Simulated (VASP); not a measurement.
Runs of VASP 6.6.1 on Te2Mo. The structure is that of space group P-6m2 (No. 187), or close to it. The cells are those of the table. 

```tsv
cell	gap on the mesh (eV)	largest force (eV/Å)
a = 3.526, b = 3.526, c = 31.534 Å, angles 90.0, 90.0, 120.0°, 3 atoms	1.13	0.25
a = 3.633, b = 3.633, c = 31.534 Å, angles 90.0, 90.0, 120.0°, 3 atoms	0.90	0.23
a = 3.597, b = 3.597, c = 31.534 Å, angles 90.0, 90.0, 120.0°, 3 atoms	0.97	0.23
a = 3.419, b = 3.419, c = 31.534 Å, angles 90.0, 90.0, 120.0°, 3 atoms	1.19	0.26
a = 3.490, b = 3.490, c = 31.534 Å, angles 90.0, 90.0, 120.0°, 3 atoms	1.22	0.25
a = 3.561, b = 3.561, c = 31.534 Å, angles 90.0, 90.0, 120.0°, 3 atoms	(b)	(c)
a = 3.668, b = 3.668, c = 31.534 Å, angles 90.0, 90.0, 120.0°, 3 atoms	0.84	(a)
a = 3.455, b = 3.455, c = 31.534 Å, angles 90.0, 90.0, 120.0°, 3 atoms	1.24	0.26
```

Alike in all rows: task single point; level PBE; potentials or basis VASP PAW PBE potentials, release 64 (Mo_sv, Te); no spin polarisation; k mesh 12 × 12 × 1; cutoff (eV) 520; smearing fermi-dirac 0.02 eV.

Q: Estimate the missing entries.

A: (a) 0.22; (b) 1.05; (c) 0.24.

Caveats: spin-orbit coupling is left out, which moves the levels of the heavy elements.

A k mesh can miss the band edges, and the runs leave out spin-orbit coupling on Mo, Te.

Time and hardware: 8 timed runs behind this (PBE single point; inputs of 3 atoms) took 93 s to 2.2 min of wall time each (median 1.7 min), on one MPI rank of Intel Xeon 6975P-C (Granite Rapids). Launch command: `mpirun -np 1 vasp_std > vasp.out`. The hosts were shared with other jobs.
